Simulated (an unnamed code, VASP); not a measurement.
# Ga in VASP and in the unnamed code

Contents of INCAR:

```
  PREC = Accurate
  ENCUT = 500
  EDIFF = 1E-6
  ISMEAR = -1
  SIGMA = 0.1
  LREAL = F
  LASPH = T
  NELM = 120
  ALGO = Normal
  ISIF = 2
  LWAVE = F
  LCHARG = F
  GGA = B5
  ALDAX = 1.0
  AGGAX = 1.0
  AGGAC = 1.0
  ALDAC = 0.0
  NBANDS = 20
  GGA_COMPAT = F
```

KPOINTS

```
regular mesh
0
Gamma
  13 13 10
```

POSCAR

```
Ga
1.0
    1.4661404383     -4.2378397554      0.0230835610
    1.4661404383      4.2378397554      0.0230835610
   -0.0689309850      0.0000000000      3.6642411238
Ga
2
Direct
    0.8674099441      0.1325900559      0.2500000000
    0.1325900559      0.8674099441      0.7500000000
```

Input for the unnamed code:

```yaml
crystal:
  lattice:
    - [1.4661404383, -4.2378397554, 0.023083561]
    - [1.4661404383, 4.2378397554, 0.023083561]
    - [-0.068930985, 0.0, 3.6642411238]
  atoms:
    - { symbol: Ga, position: [0.8674099441, 0.1325900559, 0.25] }
    - { symbol: Ga, position: [0.1325900559, 0.8674099441, 0.75] }
hamiltonian:
  xc: blyp
  pseudopotentials:
    kind: paw
    paw:
      Ga: "pseudopotentials/Ga.paw"
basis:
  ecutwfc: 420
  fft_grid_basis: typed
kpoints:
  mp_grid: { grid: [13, 13, 10], shift: [0, 0, 0] }
magnetization:
  spin_polarized: false
scf:
  occupations: { method: fermi_dirac, width: 0.1 }
  lower_state_search: "off"
output:
  stress: true
```

Alike in both runs: task single point; functional BLYP; k mesh 13 × 13 × 10; occupations fermi-dirac, width 0.1 eV; no spin polarisation.

```csv
,VASP,unnamed code
version,VASP 6.6.1,unnamed code
potentials or method,"VASP PAW PBE potentials, release 64 (Ga_d)","plane waves (420 eV) with PAW, scalar-relativistic"
plane-wave cutoff (eV),500,420
valence electrons in the cell,26,26
```

|  | VASP | unnamed code | unnamed code less VASP |
| --- | --- | --- | --- |
| pressure (GPa) | -1.1 | -1.1 | +0.02 |
| traceless stress, the component that is largest in VASP (GPa) | 0.12 | 0.11 | -0.003 |

VASP's potentials were made for PBE, not for BLYP.
